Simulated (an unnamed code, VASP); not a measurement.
**One calculation of Lu, two programs**

INCAR

```
SYSTEM = Lu
PREC = Accurate
ENCUT = 600
EDIFF = 1E-6
ISMEAR = 0
SIGMA = 0.1
LREAL = .False.
LASPH = .True.
NELM = 100
ALGO = Fast
ISIF = 3
LWAVE = .False.
LCHARG = .False.
GGA = PE
IBRION = 2
NSW = 100
EDIFFG = -0.01
```

File KPOINTS:

```
regular mesh
0
Gamma
  18 18 18
  0 0 0
```

File POSCAR:

```
Lu
1.0
    3.2336853248      0.0000000000      0.0000000000
    0.0000000000      3.2336853248      0.0000000000
    0.0000000000      0.0000000000      3.2336853248
Lu
1
Direct
    0.0000000000      0.0000000000      0.0000000000
```

Input for the unnamed code:

```yaml
crystal:
  lattice:
    - [3.2336853248, 0.0, 0.0]
    - [0.0, 3.2336853248, 0.0]
    - [0.0, 0.0, 3.2336853248]
  atoms:
    - { symbol: Lu, position: [0.0, 0.0, 0.0] }
basis:
  ecutwfc: 420
kpoints:
  mp_grid: { grid: [18, 18, 18] }
hamiltonian:
  xc: pbe
scf:
  occupations: { method: gaussian, width: 0.1 }
output:
  forces: true
  stress: true
  eigenvalues: true
  write_density: true
  write_potential: true
  elf: true
  volumetric_format: npy
relax:
  adjacent_minimum: "off"
  f_tol: 0.01
  max_steps: 80
  cell: { stress_tol: 0.05 }
```

Alike in both runs: task relaxation of cell and atoms; functional PBE; k mesh 18 × 18 × 18; occupations gaussian, width 0.1 eV; no spin polarisation.

```csv
,VASP,unnamed code
version,VASP 6.6.1,unnamed code
potentials or method,"VASP PAW PBE potentials, release 64 (Lu)","scalar-relativistic, plane waves, PAW"
plane-wave cutoff (eV),600,420
valence electrons in the cell,25,25
```

The unnamed code gave:

| Property | Result |
| --- | --- |
| gap on the k mesh at the Fermi level, each at its own relaxed structure (eV) | none |
| relaxed volume (Å³/atom) | 32.95 |
| relaxed length of the cell vector where the two differ most in proportion (Å) | 3.206 |

Which values does VASP return?

gap on the k mesh at the Fermi level, each at its own relaxed structure (eV): none; relaxed volume (Å³/atom): 33.21; relaxed length of the cell vector where the two differ most in proportion (Å): 3.214.

A gap of «none» marks a metal or a gap that the smearing closes.

Neither program's run includes spin-orbit coupling.

Run times:

- unnamed code: 32 s of wall time on 1 thread of an Intel Xeon at 2.7 GHz, started by `dft run input.yaml --threads 1 --pin off --max-ram 2560MiB --backend cpu --events-out ev --progress --plain --runs-dir out`.

Each run was timed once on a shared host, so it is rough. The unnamed code's time covers its whole relaxation, of 4 steps. The unnamed code was a development build.
